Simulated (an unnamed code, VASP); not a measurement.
# One calculation of SnO2, two programs

Contents of POSCAR:

```
SnO2
1.0
    4.7602164759      0.0000000000      0.0000000000
    0.0000000000      4.7602164759      0.0000000000
    0.0000000000      0.0000000000      3.2005650981
Sn O
2 4
Direct
    0.0001866914      0.0001866914      0.0000000000
    0.4965454396      0.4965454396      0.5000000000
    0.3068761471      0.3068761471      0.0000000000
    0.2052473833      0.8170343801      0.5000000000
    0.6950891503      0.6950891503      0.0000000000
    0.8170343801      0.2052473833      0.5000000000
```

The input INCAR.step1:

```
SYSTEM = SnO2
PREC = Accurate
ENCUT = 520
ISMEAR = 0
SIGMA = 0.05
LREAL = .FALSE.
LASPH = .TRUE.
NELM = 100
NBANDS = 35
GGA = PE
ALGO = Normal
EDIFF = 1E-4
LWAVE = .TRUE.
LCHARG = .FALSE.
```

Contents of INCAR.step2:

```
SYSTEM = SnO2
PREC = Accurate
ENCUT = 520
EDIFF = 1E-7
ISMEAR = 0
SIGMA = 0.05
LREAL = .FALSE.
LASPH = .TRUE.
NELM = 100
ALGO = Normal
ISIF = 2
LWAVE = .FALSE.
LCHARG = .FALSE.
METAGGA = R2SCAN
LMIXTAU = .TRUE.
NBANDS = 35
ISTART = 1
```

Contents of KPOINTS:

```
regular mesh
0
G
  6 6 8
  0 0 0
```

Input for the unnamed code:

```yaml
crystal:
  lattice:
    - [4.7602164759, 0.0, 0.0]
    - [0.0, 4.7602164759, 0.0]
    - [0.0, 0.0, 3.2005650981]
  atoms:
    - { symbol: Sn, position: [0.0001866914, 0.0001866914, 0.0] }
    - { symbol: Sn, position: [0.4965454396, 0.4965454396, 0.5] }
    - { symbol: O, position: [0.3068761471, 0.3068761471, 0.0] }
    - { symbol: O, position: [0.2052473833, 0.8170343801, 0.5] }
    - { symbol: O, position: [0.6950891503, 0.6950891503, 0.0] }
    - { symbol: O, position: [0.8170343801, 0.2052473833, 0.5] }
basis:
  ecutwfc: 500
kpoints:
  mp_grid: { grid: [6, 6, 8] }
hamiltonian:
  xc: r2scan
scf:
  occupations: { method: gaussian, width: 0.05 }
output:
  forces: true
  stress: true
  eigenvalues: true
  write_density: true
  write_potential: true
  elf: true
  volumetric_format: npy
```

Change from the starting cell: mode 6 (241.3 1/cm) frozen in, largest displacement +0.075 Å.

Alike in both runs: task single point; functional r2SCAN; k mesh 6 × 6 × 8; occupations gaussian, width 0.05 eV; no spin polarisation.

|  | VASP | unnamed code |
| --- | --- | --- |
| version | VASP 6.6.1 | unnamed code |
| potentials or method | VASP PAW PBE potentials, release 64 (Sn_d, O) | scalar-relativistic, plane waves, PAW |
| plane-wave cutoff (eV) | 520 | 500 |
| valence electrons in the cell | 52 | 52 |

The unnamed code gave:

- gap on the k mesh at the Fermi level (eV): 1.76
- least direct gap on the mesh (eV): 1.76
- pressure (GPa): -0.1
- traceless stress, the component that is largest in VASP (GPa): 0.17
- rms of the force components (eV/Å): 0.164

**Question.** Estimate VASP's values.

**Answer.** gap on the k mesh at the Fermi level (eV): 1.79; least direct gap on the mesh (eV): 1.79; pressure (GPa): 1.0; traceless stress, the component that is largest in VASP (GPa): 0.52; rms of the force components (eV/Å): 0.166.

VASP's potentials were made for PBE, not for r2SCAN. Atom by atom the forces differ by 0.013 eV/Å (rms over components).

Run times:

|  | unnamed code | VASP |
| --- | --- | --- |
| wall time | 15 s | not given |
| run on | 2 threads | 1 core |
| processor | Intel Xeon at 2.7 GHz | Intel Xeon Platinum 8259CL (Skylake/Cascade Lake) |
| launch command | `dft run input.yaml --threads 2 --pin off --max-ram 5120MiB --backend cpu --events-out ev --progress --plain --runs-dir out` | `mpirun -np 1 vasp_std > vasp.out` |

Each time is that of a single run on a host shared with other jobs, which can slow it. A run may also have computed things that aren't shown. The unnamed code was a development build. These times show the scale of the cost.
